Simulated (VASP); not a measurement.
A run of VASP 6.6.1 is set up as follows.

INCAR

```
PREC = Accurate ; ENCUT = 500
EDIFF = 1E-6 ; ISMEAR = 1
SIGMA = 0.5 ; LREAL = False
LASPH = True ; NELM = 120
ALGO = Normal ; ISIF = 2
LWAVE = False ; LCHARG = False
NBANDS = 18 ; GGA_COMPAT = False
```

Contents of KPOINTS:

```
Automatic mesh
0
Gamma
  10 10 7
```

POSCAR

```
TePdSe
1.0
    3.9274420000      0.0000000000      0.0000000000
   -1.9637210000      3.4012650000      0.0000000000
    0.0000000000      0.0000000000      5.0288940000
Te Pd Se
1 1 1
Direct
    0.0000000000      0.0000000000      0.7305490000
    0.3333333333      0.6666666667      0.0089110000
    0.6666666667      0.3333333333      0.2605410000
```

Potentials or basis: VASP PAW LDA potentials, release 64 (Te, Pd, Se).

Run with:

```console
$ cat potpaw_LDA.64/Te/POTCAR potpaw_LDA.64/Pd/POTCAR potpaw_LDA.64/Se/POTCAR > POTCAR
$ mpirun -np 1 vasp_std > vasp.out
```

Problem. Predict the pressure.

Solution. -5.1 GPa.

Problem. Estimate the largest force.

Solution. 0.213 eV/Å.

Problem. What does it give for the band gap on the k mesh?

Solution. Zero (bands 11 and 12 overlap by 1.34 eV).

Forces on the atoms (eV/Å):
```
Te   0.000  0.000  0.164
Pd   0.000  0.000  0.048
Se   0.000  0.000 -0.213
```

Caveat: the cell stands under tension; spin-orbit coupling is left out, which moves the levels of the heavy elements.

Time and hardware: the LDA single point behind this (3 atoms in its input) needed 96 s of wall time on one MPI rank of Intel Xeon 8481C. The host was shared with other jobs, which can slow a run.
